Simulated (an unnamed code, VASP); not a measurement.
**FeBrF in VASP and in the unnamed code**

POSCAR

```
FeBrF
1.0
    3.2785532417      0.0000000000      0.0000000000
   -1.6392766209      2.8393103949      0.0000000000
    0.0000000000      0.0000000000     29.2595166400
Fe F Br
1 1 1
Direct
    0.3333333333      0.6666666667      0.3088073818
    0.6666666667      0.3333333333      0.3513093630
    0.6666666667      0.3333333333      0.2626599481
```

Contents of INCAR.step1:

```
SYSTEM = FeBrF
PREC     = Accurate       ! precision mode
ENCUT    = 520            ! plane-wave cutoff, eV
EDIFF    = 1E-5           ! SCF threshold, eV
ISMEAR   = 0              ! smearing method
SIGMA    = 0.01           ! smearing width, eV
LREAL    = .FALSE.        ! projectors in reciprocal space
LASPH    = .TRUE.         ! aspherical terms in the spheres
NELM     = 120            ! most SCF steps
ALGO     = Normal         ! electronic algorithm
ISIF     = 2              ! what is computed and relaxed
LWAVE    = .TRUE.         ! write WAVECAR
LCHARG   = .FALSE.        ! write CHGCAR
LDIPOL   = .TRUE.       
IDIPOL   = 3            
DIPOL    = 0.5 0.5 0.308
NBANDS   = 22             ! bands
GGA      = PE             ! functional
GGA_COMPAT= .FALSE.      
NELMDL   = -8
```

Contents of INCAR.step2:

```
SYSTEM = FeBrF
PREC     = Accurate       ! precision mode
ENCUT    = 520            ! plane-wave cutoff, eV
EDIFF    = 1E-6           ! SCF threshold, eV
ISMEAR   = 0              ! smearing method
SIGMA    = 0.01           ! smearing width, eV
LREAL    = .FALSE.        ! projectors in reciprocal space
LASPH    = .TRUE.         ! aspherical terms in the spheres
NELM     = 120            ! most SCF steps
ALGO     = Normal         ! electronic algorithm
ISIF     = 2              ! what is computed and relaxed
LWAVE    = .FALSE.        ! write WAVECAR
LCHARG   = .FALSE.        ! write CHGCAR
LDIPOL   = .TRUE.       
IDIPOL   = 3            
DIPOL    = 0.5 0.5 0.308
GGA      = PE             ! functional
LHFCALC  = .TRUE.         ! exact exchange
HFSCREEN = 0.2079         ! screening, 1/A
PRECFOCK = Normal       
NBANDS   = 22             ! bands
ISTART   = 1            
GGA_COMPAT= .FALSE.
```

File KPOINTS:

```
regular mesh
0
G
  6 6 1
  0 0 0
```

Input for the unnamed code:

```yaml
crystal:
  lattice:
    - [3.2785532417, 0.0, 0.0]
    - [-1.6392766209, 2.8393103949, 0.0]
    - [0.0, 0.0, 29.25951664]
  atoms:
    - { symbol: Fe, position: [0.3333333333, 0.6666666667, 0.3088073818] }
    - { symbol: F, position: [0.6666666667, 0.3333333333, 0.351309363] }
    - { symbol: Br, position: [0.6666666667, 0.3333333333, 0.2626599481] }
  periodic: [true, true, false]
kpoints:
  mp_grid: { grid: [6, 6, 1] }
  band_path:
    path:
      - [0.0, 0.0, 0.0]
      - [0.5, 0.0, 0.0]
      - [0.3333333333, 0.3333333333, 0.0]
      - [0.0, 0.296875, 0.0]
      - [0.1666666667, 0.1666666667, 0.0]
    npoints: 1
hamiltonian:
  xc: hse06
scf:
  occupations: { method: fixed }
  n_extra_bands: 4
output:
  forces: true
  stress: true
  eigenvalues: true
```

Alike in both runs: task single point; functional HSE06; k mesh 6 × 6 × 1; no spin polarisation.

|  | VASP | unnamed code |
| --- | --- | --- |
| version | VASP 6.6.1 | unnamed code |
| potentials or method | VASP PAW PBE potentials, release 64 (Fe_sv, F, Br) | plane waves, PAW |
| plane-wave cutoff (eV) | 520 | 420 |
| occupations | gaussian, width 0.01 eV | fixed |
| valence electrons in the cell | 30 | 30 |

|  | VASP | unnamed code | unnamed code less VASP |
| --- | --- | --- | --- |
| gap on the k mesh at the Fermi level (eV) | 3.40 | 3.40 | +0.006 |
| rms of the force components (eV/Å) | 0.458 | 0.458 | -0.0002 |

Atom by atom the forces differ by 0.002 eV/Å (rms over components). The unnamed code's warnings: metallic iterate, stress exchange threshold loose, stress scf threshold loose.

Cost of the runs:

|  | VASP | unnamed code |
| --- | --- | --- |
| wall time | not given | 133 s |
| run on | 1 core | 4 threads |
| processor | Intel Xeon Platinum 8259CL (Skylake/Cascade Lake) | Arm Neoverse V1 |
| launch command | `mpirun -np 1 vasp_std > vasp.out` | `dft run input.yaml --threads 4 --pin off --max-ram 5529MiB --backend cpu --events-out ev --progress --plain --runs-dir out` |

Each run was timed once on a host shared with other jobs, which can slow it. A run may also have computed things that aren't shown. The unnamed code was a development build.
